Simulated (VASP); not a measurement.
# CuAu (P4/mmm) in VASP: single point with PBE

Aim: the single point of CuAu with PBE.

Everything below comes from runs of VASP 6.6.1. Logs are shortened: lines on timing, memory, paths and dates and some standing lists are left out, and cuts for length are marked.

### 1 The cell of the first run

The structure is tetragonal, space group P4/mmm (No. 123). Conventional cell: a = 2.863 Å, b = 2.863 Å, c = 3.551 Å, α = 90.00°, β = 90.00°, γ = 90.00°. Cu (site symmetry 4/mmm) has 8 Au at 2.69 Å and 6 Cu at 2.86 to 3.55 Å within 3.6 Å. Au (site symmetry 4/mmm) has 8 Cu at 2.69 Å and 6 Au at 2.86 to 3.55 Å within 3.6 Å.

### 2 Single point, PBE

INCAR reads:

```
SYSTEM = CuAu
PREC     = Accurate       ! precision mode
ENCUT    = 600            ! plane-wave cutoff, eV
EDIFF    = 1E-6           ! SCF threshold, eV
ISMEAR   = -1             ! smearing method
SIGMA    = 0.1            ! smearing width, eV
LREAL    = .FALSE.        ! projectors in reciprocal space
LASPH    = .TRUE.         ! aspherical terms in the spheres
NELM     = 120            ! most SCF steps
ALGO     = Normal         ! electronic algorithm
ISIF     = 2              ! what is computed and relaxed
LWAVE    = .FALSE.        ! write WAVECAR
LCHARG   = .FALSE.        ! write CHGCAR
GGA      = PE             ! functional
NBANDS   = 18             ! bands
GGA_COMPAT= .FALSE.
```

KPOINTS reads:

```
regular mesh
0
G
  14 14 12
  0 0 0
```

POSCAR reads:

```
CuAu
1.0
    2.8628180869      0.0000000000      0.0000000000
    0.0000000000      2.8628180869      0.0000000000
    0.0000000000      0.0000000000      3.5513619940
Cu Au
1 1
Direct
    0.5000000000      0.5000000000      0.5000000000
    0.0000000000      0.0000000000      0.0000000000
```

Potentials or basis: VASP PAW PBE potentials, release 64 (Cu, Au).

Command:

```console
$ cat potpaw_PBE.64/Cu/POTCAR potpaw_PBE.64/Au/POTCAR > POTCAR
$ mpirun -np 1 vasp_std > vasp.out
```

OUTCAR:

```text
SYSTEM = CuAu
   PREC = Accurate
   ENCUT = 600
   EDIFF = 1E-6
   ISMEAR = -1
   LREAL = .FALSE.
   LASPH = .TRUE.
   NELM = 120
   ISIF = 2
   GGA = PE

 ion  position               nearest neighbor table
   1  0.500  0.500  0.500-   2 2.69   2 2.69   2 2.69   2 2.69   2 2.69   2 2.69   2 2.69   2 2.69

   2  0.000  0.000  0.000-   1 2.69   1 2.69   1 2.69   1 2.69   1 2.69   1 2.69   1 2.69   1 2.69

  LATTYP: Found a simple tetragonal cell.
 ALAT       =     2.8628180869
 C/A-ratio  =     1.2405126299

  Lattice vectors:

 A1 = (   2.8628180869,   0.0000000000,   0.0000000000)
 A2 = (   0.0000000000,   2.8628180869,   0.0000000000)
 A3 = (   0.0000000000,   0.0000000000,   3.5513619940)

Analysis of symmetry for initial positions (statically):
=====================================================================
 Subroutine PRICEL returns:
 Original cell was already a primitive cell.

 Routine SETGRP: Setting up the symmetry group for a
 simple tetragonal supercell.

 Subroutine GETGRP returns: Found 16 space group operations
 (whereof 16 operations were pure point group operations)
 out of a pool of 16 trial point group operations.

The static configuration has the point symmetry D_4h.

Analysis of symmetry for dynamics (positions and initial velocities):
=====================================================================
 Subroutine PRICEL returns:
 Original cell was already a primitive cell.

 Routine SETGRP: Setting up the symmetry group for a
 simple tetragonal supercell.

 Subroutine GETGRP returns: Found 16 space group operations
 (whereof 16 operations were pure point group operations)
 out of a pool of 16 trial point group operations.

The dynamic configuration has the point symmetry D_4h.

 Subroutine INISYM returns: Found 16 space group operations
 (whereof 16 operations are pure point group operations),
 and found     1 'primitive' translations

----------------------------------------------------------------------------------------

                                     Primitive cell

  volume of cell :      29.1060

  direct lattice vectors                    reciprocal lattice vectors
     2.862818087  0.000000000  0.000000000     0.349306163  0.000000000  0.000000000
     0.000000000  2.862818087  0.000000000     0.000000000  0.349306163  0.000000000
     0.000000000  0.000000000  3.551361994     0.000000000  0.000000000  0.281582109

  length of vectors
     2.862818087  2.862818087  3.551361994     0.349306163  0.349306163  0.281582109

  position of ions in fractional coordinates (direct lattice)
     0.500000000  0.500000000  0.500000000
     0.000000000  0.000000000  0.000000000

  ion indices of the primitive-cell ions
   primitive index   ion index
                 1           1
                 2           2

----------------------------------------------------------------------------------------

 KPOINTS: regular mesh

Automatic generation of k-mesh.
 Grid dimensions read from file:
 generate k-points for:   14   14   12

 Generating k-lattice:

  Cartesian coordinates                     Fractional coordinates (reciprocal lattice)
     0.024950440  0.000000000  0.000000000     0.071428571  0.000000000  0.000000000
     0.000000000  0.024950440  0.000000000     0.000000000  0.071428571  0.000000000
     0.000000000  0.000000000  0.023465176     0.000000000  0.000000000  0.083333333

  Length of vectors
     0.024950440  0.024950440  0.023465176

  Shift w.r.t. Gamma in fractional coordinates (k-lattice)
     0.000000000  0.000000000  0.000000000

 Subroutine IBZKPT returns following result:
 ===========================================

 Found    252 irreducible k-points:

 Following reciprocal coordinates:
            Coordinates               Weight
  0.000000  0.000000  0.000000      1.000000
  0.071429  0.000000  0.000000      4.000000
  0.142857  0.000000  0.000000      4.000000
  0.214286  0.000000  0.000000      4.000000
  0.285714  0.000000  0.000000      4.000000
  0.357143  0.000000  0.000000      4.000000
[... 16 lines left out ...]
  0.285714  0.214286  0.000000      8.000000
  0.357143  0.214286  0.000000      8.000000
 [... further k-points ...]
   k-points           NKPTS =    252   k-points in BZ     NKDIM =    252   number of bands    NBANDS=     18
   number of dos      NEDOS =    301   number of ions     NIONS =      2
   total plane-waves  NPLWV =  16128
   dimension x,y,z NGX =    24 NGY =   24 NGZ =   28
   dimension x,y,z NGXF=    48 NGYF=   48 NGZF=   56
   ions per type =               1   1
   NGX,Y,Z   is equivalent  to a cutoff of  13.94, 13.94, 13.11 a.u.
   NGXF,Y,Z  is equivalent  to a cutoff of  27.87, 27.87, 26.21 a.u.
 SYSTEM =  CuAu
   PREC   = accura    normal or accurate (medium, high low for compatibility)
   ISTART =      0    job   : 0-new  1-cont  2-samecut
   ICHARG =      2    charge: 1-file 2-atom 10-const
   ISPIN  =      1    spin polarized calculation?
   LNONCOLLINEAR =      F non collinear calculations
   LSORBIT =      F    spin-orbit coupling
   LASPH  =      T    aspherical Exc in radial PAW
   ENCUT  =  600.0 eV  44.10 Ry    6.64 a.u.   5.72  5.72  7.09*2*pi/ulx,y,z
   NELM   =    120;   NELMIN=  2; NELMDL= -5     # of ELM steps
   EDIFF  = 0.1E-05   stopping-criterion for ELM
   LREAL  =      F    real-space projection
   EDIFFG = 0.1E-04   stopping-criterion for IOM
   NSW    =      0    number of steps for IOM
   IBRION =     -1    ionic relax: 0-MD 1-quasi-New 2-CG
   NFREE  =      0    steps in history (QN), initial steepest desc. (CG)
   ISIF   =      2    stress and relaxation
   ISYM   =      2    0-nonsym 1-usesym 2-fastsym
   POTIM  = 0.5000    time-step for ionic-motion
   TEBEG  =    0.0;   TEEND  =   0.0 temperature during run
   PSTRESS=    0.0 pullay stress
   NELECT =      22.0000    total number of electrons
   NUPDOWN=      -1.0000    fix difference up-down
   EMIN   =  10.00;   EMAX   =-10.00  energy-range for DOS
   EFERMI =   0.00;   METHOD = LEGACY
   ISMEAR =    -1;   SIGMA  =   0.10  broadening in eV -4-tet -1-fermi 0-gaus
   EFERMI_NEDOS =   21; number of points for ismear=-14 and -15
   IALGO  =     38    algorithm
   IMIX   =      4    mixing-type and parameters
     AMIX     =   0.40;   BMIX     =  1.00
     AMIX_MAG =   1.60;   BMIX_MAG =  1.00
  volume/ion in A,a.u.               =      14.55        98.21
  Fermi-wavevector in a.u.,A,eV,Ry     =   1.491265  2.818083 30.257618  2.223872
  Thomas-Fermi vector in A             =   2.603942
   LORBIT       =      0    0 simple, 1 ext, 2 COOP (PROOUT), +10 PAW based schemes
   GGA     = PE    functional components
   LHFCALC =     F    Hartree Fock is set to
   AEXX    =    0.0000 exact exchange contribution
   IVDW    =     0    specifies the selected vdW correction
   LEPSILON=     F    determine dielectric tensor
   LRPA    =     F    only Hartree local field effects (RPA)
 non-spin polarized calculation
  energy-cutoff  :      600.00
  volume of cell :       29.11
 maximum number of plane-waves:       992
 NGX is ok and might be reduce to    24

 number of electron      21.9999982 magnetization

 Free energy of the ion-electron system (eV)
  ---------------------------------------------------
  ext. energy  EPLUGINS =         0.00000000
  ---------------------------------------------------
  free energy    TOTEN  =        -7.06325201 eV

  energy without entropy =       -7.04642286  energy(sigma->0) =       -7.05483744

 E-fermi :   8.7267     XC(G=0): -12.6665

 val. band max:        8.6987719701   @ k =   0.5000   0.1429   0.2500
 cond. band min:       8.7359421753   @ k =   0.3571   0.1429   0.5000
 fundamental gap:      0.0371702053
 Fermi energy:         8.7266804100

 k-point     1 :       0.0000    0.0000    0.0000
  band No.  band energies     occupation
      1      -1.0206      2.00000
      2       2.2452      2.00000
      3       2.3614      2.00000
      4       4.6114      2.00000
      5       4.6114      2.00000
      6       5.5258      2.00000
[... 10 lines left out ...]
     17      24.9894      0.00000
     18      26.3602      0.00000

 k-point     2 :       0.0714    0.0000    0.0000
  band No.  band energies     occupation
      1      -0.9064      2.00000
      2       2.3016      2.00000
      3       2.4224      2.00000
      4       4.5551      2.00000
      5       4.6390      2.00000
      6       5.4830      2.00000
[... 10 lines left out ...]
     17      25.8180      0.00000
     18      26.4162      0.00000

 k-point     3 :       0.1429    0.0000    0.0000
  band No.  band energies     occupation
      1      -0.5734      2.00000
      2       2.4285      2.00000
      3       2.6358      2.00000
      4       4.3931      2.00000
      5       4.7196      2.00000
      6       5.3600      2.00000
[... 10 lines left out ...]
     17      26.4238      0.00000
     18      27.8939      0.00000

 k-point     4 :       0.2143    0.0000    0.0000
  band No.  band energies     occupation
      1      -0.0521      2.00000
      2       2.5968      2.00000
      3       2.9916      2.00000
      4       4.1513      2.00000
      5       4.8468      2.00000
      6       5.1760      2.00000
[... 10 lines left out ...]
     17      25.8775      0.00000
     18      27.3642      0.00000

 k-point     5 :       0.2857    0.0000    0.0000
  band No.  band energies     occupation
      1       0.6003      2.00000
      2       2.8025      2.00000
      3       3.4204      2.00000
      4       3.8793      2.00000
      5       4.9668      2.00000
      6       5.0084      2.00000
[... 10 lines left out ...]
     17      24.6320      0.00000
     18      26.4230      0.00000

 k-point     6 :       0.3571    0.0000    0.0000
  band No.  band energies     occupation
      1       1.2835      2.00000
      2       3.0325      2.00000
      3       3.6364      2.00000
      4       3.8204      2.00000
      5       4.7769      2.00000
      6       5.1834      2.00000
[... 10 lines left out ...]
     17      23.0983      0.00000
     18      25.3215      0.00000

 k-point     7 :       0.4286    0.0000    0.0000
  band No.  band energies     occupation
      1       1.8296      2.00000
      2       3.2623      2.00000
      3       3.4713      2.00000
      4       4.0674      2.00000
      5       4.6458      2.00000
      6       5.3335      2.00000
[... 10 lines left out ...]
     17      23.6926      0.00000
     18      24.4972      0.00000

 k-point     8 :       0.5000    0.0000    0.0000
  band No.  band energies     occupation
      1       2.0400      2.00000
      2       3.3837      2.00000
      3       3.4131      2.00000
      4       4.1272      2.00000
      5       4.5993      2.00000
      6       5.3970      2.00000
[... 10 lines left out ...]
     17      24.2096      0.00000
     18      25.0354      0.00000
[... 229 lines left out ...]
     17      23.1130      0.00000
     18      24.3724      0.00000

 k-point    20 :       0.4286    0.1429    0.0000
  band No.  band energies     occupation
      1       2.2407      2.00000
      2       3.3801      2.00000
      3       3.3872      2.00000
      4       3.4379      2.00000
      5       4.5199      2.00000
      6       5.1377      2.00000
[... 10 lines left out ...]
     17      21.7938      0.00000
     18      23.3851      0.00000

 k-point    21 :       0.5000    0.1429    0.0000
  band No.  band energies     occupation
      1       2.5204      2.00000
      2       3.2471      2.00000
      3       3.3278      2.00000
      4       3.4857      2.00000
      5       4.5119      2.00000
      6       5.2450      2.00000
[... 10 lines left out ...]
     17      21.2070      0.00000
     18      23.0239      0.00000

 k-point    22 :       0.2143    0.2143    0.0000
  band No.  band energies     occupation
      1       0.8572      2.00000
      2       3.1111      2.00000
      3       3.3390      2.00000
      4       3.9429      2.00000
      5       4.3529      2.00000
      6       4.7044      2.00000
[... 10 lines left out ...]
     17      25.8074      0.00000
     18      25.9765      0.00000

 k-point    23 :       0.2857    0.2143    0.0000
  band No.  band energies     occupation
      1       1.4239      2.00000
      2       3.1960      2.00000
      3       3.6750      2.00000
      4       3.7186      2.00000
      5       4.1825      2.00000
      6       4.6838      2.00000
[... 10 lines left out ...]
     17      24.4694      0.00000
     18      24.5685      0.00000

 k-point    24 :       0.3571    0.2143    0.0000
  band No.  band energies     occupation
      1       1.9804      2.00000
      2       3.1845      2.00000
      3       3.4756      2.00000
      4       3.7981      2.00000
      5       4.0907      2.00000
      6       5.0731      2.00000
[... 10 lines left out ...]
     17      23.0500      0.00000
     18      23.3696      0.00000

 [... further k-points ...]
[... 5 lines left out ...]
  --------------------------------------------------------------------------------------
  -------------------------------------------------------------------------------------
  Total        0.8285193      0.8285193      0.8616575      0.0000000      0.0000000      0.0000000
  in kB       45.6069231     45.6069231     47.4310593      0.0000000      0.0000000      0.0000000
  external PRESSURE =      46.2149685 kB  Pullay stress =       0.0000000 kB

 VOLUME and BASIS-vectors are now :
 -----------------------------------------------------------------------------
  energy-cutoff  :      600.00
  volume of cell :       29.11
      direct lattice vectors                 reciprocal lattice vectors
     2.862818087  0.000000000  0.000000000     0.349306163  0.000000000  0.000000000
     0.000000000  2.862818087  0.000000000     0.000000000  0.349306163  0.000000000
     0.000000000  0.000000000  3.551361994     0.000000000  0.000000000  0.281582109

 POSITION                                       TOTAL-FORCE (eV/Angst)
 -----------------------------------------------------------------------------------
      1.43141      1.43141      1.77568         0.000000      0.000000      0.000000
      0.00000      0.00000      0.00000         0.000000      0.000000      0.000000
 -----------------------------------------------------------------------------------
    total drift:                                0.000000      0.000000     -0.000000

  FREE ENERGIE OF THE ION-ELECTRON SYSTEM (eV)
  ---------------------------------------------------
  free  energy   TOTEN  =        -7.0632520132 eV

  energy  without entropy=       -7.0464228605  energy(sigma->0) =       -7.05483744
```

It took 63 s on 1 thread of Intel Xeon (Emerald Rapids), shared host; peak memory 0.29 GiB.

Results:

```
Free energy            : -7.0633 eV
Pressure               : 4.6 GPa
Band gap on the k mesh : zero (bands 11 and 12 overlap by 7.19 eV)
```

Levels at points of the mesh, in eV from the Fermi level:
```tsv
k point	band 7	band 8	band 9	band 10	band 11	band 12	band 13	band 14	band 15	band 16
(0.00, 0.00, 0.00)	-2.71	-2.08	-1.70	-1.48	-1.48	2.93	9.06	9.35	9.35	16.14
(0.50, 0.00, 0.00)	-2.98	-2.97	-2.46	-2.25	-1.02	-0.44	10.11	10.13	11.84	12.19
(0.50, 0.50, 0.00)	-1.76	-1.73	-1.34	-1.34	0.36	0.36	4.63	6.53	10.57	12.04
(0.00, 0.00, 0.50)	-3.18	-2.87	-2.40	-2.40	-2.23	-2.06	13.96	14.26	14.26	14.93
(0.50, 0.00, 0.50)	-1.98	-1.80	-1.54	-1.49	-1.00	-1.00	2.61	4.56	15.52	15.53
(0.50, 0.50, 0.50)	-3.06	-2.13	-1.84	-1.73	5.13	5.51	5.51	5.75	6.64	7.22
```

Caveat: the cell stands under pressure; spin-orbit coupling is left out, which moves the levels of the heavy elements.

The gap in the log of VASP goes by the Fermi energy; the results here count the filled bands.